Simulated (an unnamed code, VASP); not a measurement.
# Two plane-wave programs on LiH

```
CELL_PARAMETERS angstrom
-1.37891 2.41725 -0.00457
-2.71512 0.02465 0.00804
-1.39195 0.78032 9.49728
ATOMIC_POSITIONS crystal
Li 0.01045 0.98695 0.99290
Li 0.50467 0.49747 0.49968
Li 0.10052 0.07598 0.74579
Li 0.88567 0.92804 0.26172
H 0.23807 0.19492 0.37706
H 0.78776 0.81668 0.62575
H 0.36972 0.37624 0.87124
H 0.60314 0.62372 0.12586
```

Change from the starting cell: cell x1, atoms moved at random (sigma 0.05 Å) and cell strained at random (1.5 %), then relaxed without symmetry.

Alike in both runs: task relaxation of cell and atoms; functional PBE; k mesh 6 × 6 × 6; occupations gaussian, width 0.1 eV; no spin polarisation.

|  | VASP | unnamed code |
| --- | --- | --- |
| version | VASP 6.6.1 | unnamed code |
| potentials or method | VASP PAW PBE potentials, release 64 (Li_sv, H) | scalar-relativistic, plane waves, PAW |
| plane-wave cutoff (eV) | 600 | 420 |
| valence electrons in the cell | 16 | 16 |

|  | VASP | unnamed code | unnamed code less VASP |
| --- | --- | --- | --- |
| gap on the k mesh at the Fermi level, each at its own relaxed structure (eV) | 3.59 | 3.59 | +0.002 |
| relaxed volume (Å³/atom) | 8.07 | 8.11 | +0.030 |
| relaxed length of the cell vector where the two differ most in proportion (Å) | 2.797 | 2.807 | +0.0095 |

The k mesh is coarse, so the values compare programs but aren't converged. Noted on VASP's run: the cutoff is under 1.25 times that of the potentials, so the pressure is a little rough.

Run times:

- unnamed code: 50 s of wall time on 1 thread of an Arm Neoverse V1, started by `dft run input.yaml --threads 1 --pin off --max-ram 2560MiB --backend cpu --events-out ev --progress --plain --runs-dir out`.

Each time is that of a single run on a host shared with other jobs, which can slow it. The unnamed code's time covers its whole relaxation, of 4 steps. The unnamed code was a development build.
